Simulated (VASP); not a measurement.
# CdO2 (Pnnm) in VASP: settings compared

Aim: see how the results for CdO2 move with the level of theory and the settings. Levels: PBEsol, r2SCAN+rVV10. Tasks: single point, relaxation of cell and atoms.

Program: VASP 6.6.1. These are calculated values, not measurements. Logs are shortened: lines on timing, memory, paths and dates and some standing lists are left out, and cuts for length are marked.

### 1 The cell of the first run

The structure is orthorhombic, space group Pnnm (No. 58). The conventional cell has a = 4.806 Å, b = 4.846 Å, c = 3.338 Å, α = 90.00°, β = 90.00°, γ = 90.00°. Within 2.8 Å of Cd (site symmetry 2/m) lie 6 O at 2.09 to 2.15 Å. O (site symmetry m) has 3 Cd at 2.09 to 2.15 Å and 1 O at 2.53 Å within 2.8 Å.

### 2 Single point, PBEsol

Input file INCAR:

```
PREC     = Accurate       # precision mode
ENCUT    = 520            # plane-wave cutoff, eV
EDIFF    = 1E-7           # SCF threshold, eV
ISMEAR   = -1             # smearing method
SIGMA    = 0.03           # smearing width, eV
LREAL    = False          # projectors in reciprocal space
LASPH    = True           # aspherical terms in the spheres
NELM     = 80             # most SCF steps
ALGO     = Normal         # electronic algorithm
ISIF     = 2              # what is computed and relaxed
LWAVE    = False          # write WAVECAR
LCHARG   = False          # write CHGCAR
GGA      = PS             # functional
NBANDS   = 33             # bands
```

Input file KPOINTS:

```
Automatic mesh
0
Gamma
  4 4 6
```

Input file POSCAR:

```
CdO2
1.0
    4.8060113644      0.0000000000      0.0000000000
    0.0000000000      4.8460719484      0.0000000000
    0.0000000000      0.0000000000      3.3377187969
Cd O
2 4
Direct
    0.5000000000      0.5000000000      0.5000000000
    0.0000000000      0.0000000000      0.0000000000
    0.8140806776      0.1841661880      0.5000000000
    0.1859193224      0.8158338120      0.5000000000
    0.3140806776      0.3158338120      0.0000000000
    0.6859193224      0.6841661880      0.0000000000
```

Potentials or basis: VASP PAW PBE potentials, release 64 (Cd, O).

The run is started by

```console
$ cat potpaw_PBE.64/Cd/POTCAR potpaw_PBE.64/O/POTCAR > POTCAR
$ mpirun -np 1 vasp_std > vasp.out
```

OUTCAR:

```text
PREC = Accurate
   ENCUT = 520
   EDIFF = 1E-7
   ISMEAR = -1
   LREAL = False
   LASPH = True
   NELM = 80
   ISIF = 2
   GGA = PS

 ion  position               nearest neighbor table
   1  0.500  0.500  0.500-   5 2.09   6 2.09   5 2.09   6 2.09   3 2.15   4 2.15
   2  0.000  0.000  0.000-   3 2.09   4 2.09   3 2.09   4 2.09   5 2.15   6 2.15
   3  0.814  0.184  0.500-   2 2.09   2 2.09   1 2.15
   4  0.186  0.816  0.500-   2 2.09   2 2.09   1 2.15
   5  0.314  0.316  0.000-   1 2.09   1 2.09   2 2.15
   6  0.686  0.684  0.000-   1 2.09   1 2.09   2 2.15

  LATTYP: Found a simple orthorhombic cell.
 ALAT       =     3.3377187969
 B/A-ratio  =     1.4399090088
 C/A-ratio  =     1.4519113932

  Lattice vectors:

 A1 = (   0.0000000000,   0.0000000000,   3.3377187969)
 A2 = (   4.8060113644,   0.0000000000,   0.0000000000)
 A3 = (   0.0000000000,   4.8460719484,   0.0000000000)

Analysis of symmetry for initial positions (statically):
=====================================================================
 Subroutine PRICEL returns:
 Original cell was already a primitive cell.

 Routine SETGRP: Setting up the symmetry group for a
 simple orthorhombic supercell.

 Subroutine GETGRP returns: Found  8 space group operations
 (whereof  4 operations were pure point group operations)
 out of a pool of  8 trial point group operations.

The static configuration has the point symmetry C_2h.
 The point group associated with its full space group is D_2h.

Analysis of symmetry for dynamics (positions and initial velocities):
=====================================================================
 Subroutine PRICEL returns:
 Original cell was already a primitive cell.

 Routine SETGRP: Setting up the symmetry group for a
 simple orthorhombic supercell.

 Subroutine GETGRP returns: Found  8 space group operations
 (whereof  4 operations were pure point group operations)
 out of a pool of  8 trial point group operations.

The dynamic configuration has the point symmetry C_2h.
 The point group associated with its full space group is D_2h.

 Subroutine INISYM returns: Found  8 space group operations
 (whereof  4 operations are pure point group operations),
 and found     1 'primitive' translations

----------------------------------------------------------------------------------------

                                     Primitive cell

  volume of cell :      77.7364

  direct lattice vectors                    reciprocal lattice vectors
     4.806011364  0.000000000  0.000000000     0.208072750  0.000000000  0.000000000
     0.000000000  4.846071948  0.000000000     0.000000000  0.206352694  0.000000000
     0.000000000  0.000000000  3.337718797     0.000000000  0.000000000  0.299605827

  length of vectors
     4.806011364  4.846071948  3.337718797     0.208072750  0.206352694  0.299605827

  position of ions in fractional coordinates (direct lattice)
     0.500000000  0.500000000  0.500000000
     0.000000000  0.000000000  0.000000000
     0.814080678  0.184166188  0.500000000
     0.185919322  0.815833812  0.500000000
     0.314080678  0.315833812  0.000000000
     0.685919322  0.684166188  0.000000000

  ion indices of the primitive-cell ions
   primitive index   ion index
                 1           1
                 2           2
                 3           3
                 4           4
                 5           5
                 6           6

----------------------------------------------------------------------------------------

 KPOINTS: Automatic mesh

Automatic generation of k-mesh.
 Grid dimensions read from file:
 generate k-points for:    4    4    6

 Generating k-lattice:

  Cartesian coordinates                     Fractional coordinates (reciprocal lattice)
     0.052018187  0.000000000  0.000000000     0.250000000  0.000000000  0.000000000
     0.000000000  0.051588173  0.000000000     0.000000000  0.250000000  0.000000000
     0.000000000  0.000000000  0.049934304     0.000000000  0.000000000  0.166666667

  Length of vectors
     0.052018187  0.051588173  0.049934304

  Shift w.r.t. Gamma in fractional coordinates (k-lattice)
     0.000000000  0.000000000  0.000000000

 Subroutine IBZKPT returns following result:
 ===========================================

 Found     36 irreducible k-points:

 Following reciprocal coordinates:
            Coordinates               Weight
  0.000000  0.000000  0.000000      1.000000
  0.250000  0.000000  0.000000      2.000000
  0.500000  0.000000  0.000000      1.000000
  0.000000  0.250000  0.000000      2.000000
  0.250000  0.250000  0.000000      4.000000
  0.500000  0.250000  0.000000      2.000000
[... 16 lines left out ...]
  0.250000  0.250000  0.333333      8.000000
  0.500000  0.250000  0.333333      4.000000
 [... further k-points ...]
   k-points           NKPTS =     36   k-points in BZ     NKDIM =     36   number of bands    NBANDS=     33
   number of dos      NEDOS =    301   number of ions     NIONS =      6
   total plane-waves  NPLWV =  36288
   dimension x,y,z NGX =    36 NGY =   36 NGZ =   28
   dimension x,y,z NGXF=    72 NGYF=   72 NGZF=   56
   ions per type =               2   4
   NGX,Y,Z   is equivalent  to a cutoff of  12.45, 12.35, 13.95 a.u.
   NGXF,Y,Z  is equivalent  to a cutoff of  24.91, 24.70, 27.89 a.u.
 SYSTEM =  unknown system
   PREC   = accura    normal or accurate (medium, high low for compatibility)
   ISTART =      0    job   : 0-new  1-cont  2-samecut
   ICHARG =      2    charge: 1-file 2-atom 10-const
   ISPIN  =      1    spin polarized calculation?
   LNONCOLLINEAR =      F non collinear calculations
   LSORBIT =      F    spin-orbit coupling
   LASPH  =      T    aspherical Exc in radial PAW
   ENCUT  =  520.0 eV  38.22 Ry    6.18 a.u.   8.94  9.01  6.21*2*pi/ulx,y,z
   NELM   =     80;   NELMIN=  2; NELMDL= -5     # of ELM steps
   EDIFF  = 0.1E-06   stopping-criterion for ELM
   LREAL  =      F    real-space projection
   EDIFFG = 0.1E-05   stopping-criterion for IOM
   NSW    =      0    number of steps for IOM
   IBRION =     -1    ionic relax: 0-MD 1-quasi-New 2-CG
   NFREE  =      0    steps in history (QN), initial steepest desc. (CG)
   ISIF   =      2    stress and relaxation
   ISYM   =      2    0-nonsym 1-usesym 2-fastsym
   POTIM  = 0.5000    time-step for ionic-motion
   TEBEG  =    0.0;   TEEND  =   0.0 temperature during run
   PSTRESS=    0.0 pullay stress
   NELECT =      48.0000    total number of electrons
   NUPDOWN=      -1.0000    fix difference up-down
   EMIN   =  10.00;   EMAX   =-10.00  energy-range for DOS
   EFERMI =   0.00;   METHOD = LEGACY
   ISMEAR =    -1;   SIGMA  =   0.03  broadening in eV -4-tet -1-fermi 0-gaus
   EFERMI_NEDOS =   21; number of points for ismear=-14 and -15
   IALGO  =     38    algorithm
   IMIX   =      4    mixing-type and parameters
     AMIX     =   0.40;   BMIX     =  1.00
     AMIX_MAG =   1.60;   BMIX_MAG =  1.00
  volume/ion in A,a.u.               =      12.96        87.43
  Fermi-wavevector in a.u.,A,eV,Ry     =   1.394057  2.634385 26.441483  1.943394
  Thomas-Fermi vector in A             =   2.517643
   LORBIT       =      0    0 simple, 1 ext, 2 COOP (PROOUT), +10 PAW based schemes
   GGA     = PS    functional components
   LHFCALC =     F    Hartree Fock is set to
   AEXX    =    0.0000 exact exchange contribution
   IVDW    =     0    specifies the selected vdW correction
   LEPSILON=     F    determine dielectric tensor
   LRPA    =     F    only Hartree local field effects (RPA)
 non-spin polarized calculation
  energy-cutoff  :      520.00
  volume of cell :       77.74
 maximum number of plane-waves:      2116
 NGX is ok and might be reduce to    36

 number of electron      48.0000005 magnetization

 Free energy of the ion-electron system (eV)
  ---------------------------------------------------
  ext. energy  EPLUGINS =         0.00000000
  ---------------------------------------------------
  free energy    TOTEN  =       -23.13905681 eV

  energy without entropy =      -23.12586109  energy(sigma->0) =      -23.13245895

 E-fermi :   0.0708     XC(G=0): -10.9300

 val. band max:        0.0498456317   @ k =   0.2500   0.0000   0.1667
 cond. band min:       0.0783124727   @ k =   0.5000   0.5000   0.3333
 fundamental gap:      0.0284668410
 Fermi energy:         0.0707667862

 k-point     1 :       0.0000    0.0000    0.0000
  band No.  band energies     occupation
      1     -17.6886      2.00000
      2     -16.8124      2.00000
      3     -16.1837      2.00000
      4     -16.1661      2.00000
      5      -8.4206      2.00000
      6      -7.9843      2.00000
[... 25 lines left out ...]
     32      13.1297      0.00000
     33      14.4717      0.00000

 k-point     2 :       0.2500    0.0000    0.0000
  band No.  band energies     occupation
      1     -17.5457      2.00000
      2     -16.8896      2.00000
      3     -16.2521      2.00000
      4     -16.2232      2.00000
      5      -8.1597      2.00000
      6      -7.9279      2.00000
[... 25 lines left out ...]
     32      13.1586      0.00000
     33      13.7628      0.00000

 k-point     3 :       0.5000    0.0000    0.0000
  band No.  band energies     occupation
      1     -17.1951      2.00000
      2     -17.1951      2.00000
      3     -16.2892      2.00000
      4     -16.2892      2.00000
      5      -7.9097      2.00000
      6      -7.9097      2.00000
[... 25 lines left out ...]
     32      12.9939      0.00000
     33      14.4052      0.00000

 k-point     4 :       0.0000    0.2500    0.0000
  band No.  band energies     occupation
      1     -17.5479      2.00000
      2     -16.8935      2.00000
      3     -16.2601      2.00000
      4     -16.2082      2.00000
      5      -8.1591      2.00000
      6      -7.9304      2.00000
[... 673 lines left out ...]
     32      13.0754      0.00000
     33      13.5238      0.00000

 k-point    23 :       0.2500    0.2500    0.3333
  band No.  band energies     occupation
      1     -16.9959      2.00000
      2     -16.7006      2.00000
      3     -16.5184      2.00000
      4     -16.4265      2.00000
      5      -7.7911      2.00000
      6      -7.5863      2.00000
[... 25 lines left out ...]
     32      12.7655      0.00000
     33      13.6787      0.00000

 k-point    24 :       0.5000    0.2500    0.3333
  band No.  band energies     occupation
      1     -16.8390      2.00000
      2     -16.8390      2.00000
      3     -16.4815      2.00000
      4     -16.4815      2.00000
      5      -7.6763      2.00000
      6      -7.6763      2.00000
[... 25 lines left out ...]
     32      12.0190      0.00000
     33      13.8060      0.00000

 [... further k-points ...]
[... 5 lines left out ...]
  --------------------------------------------------------------------------------------
  -------------------------------------------------------------------------------------
  Total        1.0211302      1.0179168      1.9137842      0.0000000      0.0000000      0.0000000
  in kB       21.0458899     20.9796615     39.4438367      0.0000000      0.0000000      0.0000000
  external PRESSURE =      27.1564627 kB  Pullay stress =       0.0000000 kB

 VOLUME and BASIS-vectors are now :
 -----------------------------------------------------------------------------
  energy-cutoff  :      520.00
  volume of cell :       77.74
      direct lattice vectors                 reciprocal lattice vectors
     4.806011364  0.000000000  0.000000000     0.208072750  0.000000000  0.000000000
     0.000000000  4.846071948  0.000000000     0.000000000  0.206352694  0.000000000
     0.000000000  0.000000000  3.337718797     0.000000000  0.000000000  0.299605827

 POSITION                                       TOTAL-FORCE (eV/Angst)
 -----------------------------------------------------------------------------------
      2.40301      2.42304      1.66886         0.000000      0.000000      0.000000
      0.00000      0.00000      0.00000         0.000000      0.000000      0.000000
      3.91248      0.89248      1.66886        -0.067348      0.067312      0.000000
      0.89353      3.95359      1.66886         0.067348     -0.067312      0.000000
      1.50948      1.53055      0.00000        -0.067348     -0.067312     -0.000000
      3.29654      3.31552      0.00000         0.067348      0.067312      0.000000
 -----------------------------------------------------------------------------------
    total drift:                                0.000000     -0.000000      0.000000

  FREE ENERGIE OF THE ION-ELECTRON SYSTEM (eV)
  ---------------------------------------------------
  free  energy   TOTEN  =       -23.1390568113 eV

  energy  without entropy=      -23.1258610911  energy(sigma->0) =      -23.13245895
```

It took 42 s on 1 thread of Intel Xeon 6975P-C (Granite Rapids), shared host; peak memory 0.22 GiB.

Results:

* Free energy: -23.1391 eV
* Pressure: 2.7 GPa
* Largest force: 0.095 eV/Å
* Band gap on the k mesh: zero (bands 24 and 25 overlap by 0.88 eV)

Forces on the atoms (eV/Å):
```
Cd   0.000  0.000  0.000
Cd   0.000  0.000  0.000
O   -0.067  0.067  0.000
O    0.067 -0.067  0.000
O   -0.067 -0.067  0.000
O    0.067  0.067  0.000
```

Levels at points of the mesh, in eV from the Fermi level:
```csv
k point,band 21,band 22,band 23,band 24,band 25,band 26,band 27,band 28
"(0.00, 0.00, 0.00)",-0.37,-0.35,0.15,0.45,0.61,0.62,4.25,8.94
"(0.50, 0.00, 0.00)",-0.53,-0.53,0.13,0.13,0.52,0.52,6.80,6.80
"(0.00, 0.50, 0.00)",-0.55,-0.55,0.14,0.14,0.52,0.52,6.79,6.79
"(0.50, 0.50, 0.00)",-1.00,-1.00,-0.17,-0.17,0.57,0.57,7.61,7.61
"(0.00, 0.00, 0.50)",-0.87,-0.87,-0.70,-0.70,-0.43,-0.43,8.89,8.89
"(0.50, 0.00, 0.50)",-0.62,-0.62,-0.51,-0.51,0.87,0.87,9.49,9.49
"(0.00, 0.50, 0.50)",-0.65,-0.65,-0.49,-0.49,0.87,0.87,9.48,9.48
"(0.50, 0.50, 0.50)",-0.54,-0.54,-0.45,-0.45,-0.36,-0.36,8.79,8.79
```

Caveat: the PAW data sets were made with another functional, which shifts forces and pressure a little.

(Continued in part 2 of 3.)

The gap in the log of VASP goes by the Fermi energy; the results here count the filled bands.